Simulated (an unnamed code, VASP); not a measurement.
WSe2 in VASP and in the unnamed code

Contents of INCAR:

```
SYSTEM = WSe2
PREC = Accurate
ENCUT = 500
EDIFF = 1E-6
ISMEAR = 0
SIGMA = 0.05
LREAL = .FALSE.
LASPH = .TRUE.
NELM = 120
ALGO = Normal
ISIF = 2
LWAVE = .FALSE.
LCHARG = .FALSE.
GGA = CA
NBANDS = 20
GGA_COMPAT = .FALSE.
```

File KPOINTS:

```
Automatic mesh
0
G
  9 9 2
  0 0 0
```

POSCAR

```
WSe2
1.0
    3.3340930645      0.0000000000      0.0000000000
   -1.6670465323      2.8874092925      0.0000000000
    0.0000000000      0.0000000000     16.6603124568
W Se
1 2
Direct
    0.0000000000      0.0000000000     -0.0010313462
    0.3333333333      0.6666666667      0.1011284861
    0.3333333333      0.6666666667      0.9012724293
```

Input for the unnamed code:

```yaml
crystal:
  lattice:
    - [3.3340930645, 0.0, 0.0]
    - [-1.6670465323, 2.8874092925, 0.0]
    - [0.0, 0.0, 16.6603124568]
  atoms:
    - { symbol: W, position: [0.0, 0.0, -0.0010313462] }
    - { symbol: Se, position: [0.3333333333, 0.6666666667, 0.1011284861] }
    - { symbol: Se, position: [0.3333333333, 0.6666666667, 0.9012724293] }
basis:
  ecutwfc: 420
kpoints:
  mp_grid: { grid: [9, 9, 2] }
hamiltonian:
  xc: lda
  pseudopotentials: { kind: paw, paw: { folder: soft_1 } }
scf:
  occupations: { method: gaussian, width: 0.05 }
output:
  forces: true
  stress: true
  eigenvalues: true
```

Change from the starting cell: mode 9 frozen in at -0.020 Å, equal normal strain along x and y +0.0267.

Alike in both runs: task single point; functional LDA; k mesh 9 × 9 × 2; occupations gaussian, width 0.05 eV; no spin polarisation.

|  | VASP | unnamed code |
| --- | --- | --- |
| version | VASP 6.6.1 | unnamed code |
| potentials or method | VASP PAW LDA potentials, release 64 (W_sv, Se), cutoff 500 eV | scalar-relativistic, plane waves, PAW |
| valence electrons in the cell | 26 | 46 |

```tsv
	VASP	unnamed code	unnamed code less VASP
gap on the k mesh at the Fermi level (eV)	1.47	1.47	-0.003
least direct gap on the mesh (eV)	1.47	1.47	-0.003
rms of the force components (eV/Å)	0.464	0.481	+0.0172
```

LDA's correlation is that of Perdew and Zunger in VASP and of Perdew and Wang (1992) in the unnamed code. Atom by atom the forces differ by 0.043 eV/Å (rms over components). VASP's potentials hold 26 valence electrons a cell and the unnamed code's 46, so a difference there can come from the potentials and not from the codes.

Spin-orbit coupling is off throughout.

How long it took:

|  | VASP | unnamed code |
| --- | --- | --- |
| wall time | not given | 16 s |
| run on | 1 core | 1 thread |
| processor | Intel Xeon Platinum 8488C (Sapphire Rapids) | Arm Neoverse N1 |
| launch command | `mpirun -np 1 vasp_std > vasp.out` | `dft run input.yaml --threads 1 --pin off --max-ram 2048MiB --backend cpu --events-out ev --progress --plain --runs-dir out` |

Each run was timed once on a shared host, so it is rough. A time includes anything else that the run computed. The unnamed code was a development build.
